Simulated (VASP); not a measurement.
## PaTe: single point with PBE+U

The system is PaTe.

```
Pa Te
1.0
     0.00000    3.58532    3.58532
     3.58532    0.00000    3.58532
     3.58532    3.58532    0.00000
Pa Te
1 1
Direct
  0.00000 0.00000 0.00000
  0.25000 0.25000 0.25000
```

```json
{"Program": "VASP 6.6.1", "Task": "single point", "Functional": "PBE", "Potentials or basis": "VASP PAW PBE potentials, release 64 (Pa, Te)", "Cutoff": "520 eV", "k mesh": "8 × 8 × 8", "Occupations": "gaussian, width 0.05 eV", "Spin": "collinear spin", "Starting moments": "[2.0, 0.0] μB", "Hubbard terms": "Pa f U = 3.0 eV", "Dipole correction": "no", "Further INCAR settings": "ALGO = Normal; EDIFF = 1e-06; NBANDS = 20"}
```

| Quantity | Value |
| --- | --- |
| Pressure | -3.2 GPa |
| Net moment | 1.55 μB per cell |
| Site moments | Pa +1.35; Te -0.03 μB |
| Valence electrons inside the program's atomic spheres | Pa 10.32; Te 3.47 |

Levels at points of the mesh, in eV from the Fermi level:
Spin up:
```
           k point  band 8  band 9  band 10  band 11  band 12  band 13
(0.00, 0.00, 0.00)   -4.11   -2.63    -0.19     0.23     0.23     0.23
(0.50, 0.00, 0.00)   -3.79   -2.42    -0.08     0.22     0.22     0.44
(0.50, 0.50, 0.00)   -3.26   -2.40    -0.78     0.13     0.24     0.24
```
Spin down:
```tsv
k point	band 6	band 7	band 8	band 9	band 10	band 11	band 12	band 13
(0.00, 0.00, 0.00)	-3.96	-3.96	-3.96	-0.63	0.56	0.56	1.03	1.03
(0.50, 0.00, 0.00)	-4.27	-3.67	-3.67	0.49	0.63	0.63	0.65	1.03
(0.50, 0.50, 0.00)	-4.77	-3.18	-3.18	-0.50	0.25	0.94	0.95	0.95
```

Eigenvalues of the final occupation matrices:
| site | spin | trace | eigenvalues |
| --- | --- | --- | --- |
| site 1 f | 1 | 1.19 | 0.02 0.02 0.02 0.07 0.07 0.07 0.93 |
| site 1 f | 2 | 0.08 | 0.01 0.01 0.01 0.01 0.01 0.01 0.02 |

Wall time 2.1 min on 1 thread of Intel(R) Xeon(R) Platinum 8488C (Sapphire Rapids), with other jobs on the host, peak memory 0.35 GiB.

Caveat: the cell stands under tension; spin-orbit coupling is left out, which moves the levels of the heavy elements; the U is typed as a test and isn't derived for this compound.
